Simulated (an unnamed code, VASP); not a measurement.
# KF: VASP beside the unnamed code

```
K F
1.0
     0.08720    2.74031    2.74031
     2.74031    0.08720    2.74031
     2.74031    2.74031    0.08720
K F
1 1
Direct
  0.00000 0.00000 0.00000
  0.50000 0.50000 0.50000
```

Alike in both runs: task single point; functional PBE; k mesh 8 × 8 × 8; occupations gaussian, width 0.05 eV; no spin polarisation.

|  | VASP | unnamed code |
| --- | --- | --- |
| version | VASP 6.6.1 | unnamed code |
| potentials or method | VASP PAW PBE potentials, release 64 (K_sv, F) | scalar-relativistic, plane waves, PAW |
| plane-wave cutoff (eV) | 520 | 520 |
| valence electrons in the cell | 16 | 16 |

VASP gave:

| Item | Value |
| --- | --- |
| gap on the k mesh at the Fermi level (eV) | 6.00 |
| least direct gap on the mesh (eV) | 6.00 |
| pressure (GPa) | 0.5 |
| traceless stress, the component that is largest in VASP (GPa) | -0.47 |

**Question.** Which values does the unnamed code return?

**Answer.** gap on the k mesh at the Fermi level (eV): 6.01; least direct gap on the mesh (eV): 6.01; pressure (GPa): 0.4; traceless stress, the component that is largest in VASP (GPa): -0.48.

With one functional, cell and mesh, what is left measures potentials, basis and numerics.

Cost of the runs:

- unnamed code: 1.1 s of wall time on 1 thread of an Intel Xeon 6975P-C (Granite Rapids), started by `dft run input.yaml --threads 1 --pin off --max-ram 2048MiB --backend cpu --events-out ev --progress --plain --runs-dir out`.

Each time is that of a single run on a host shared with other jobs, which can slow it. A run may also have computed things that aren't shown. The unnamed code was a development build.
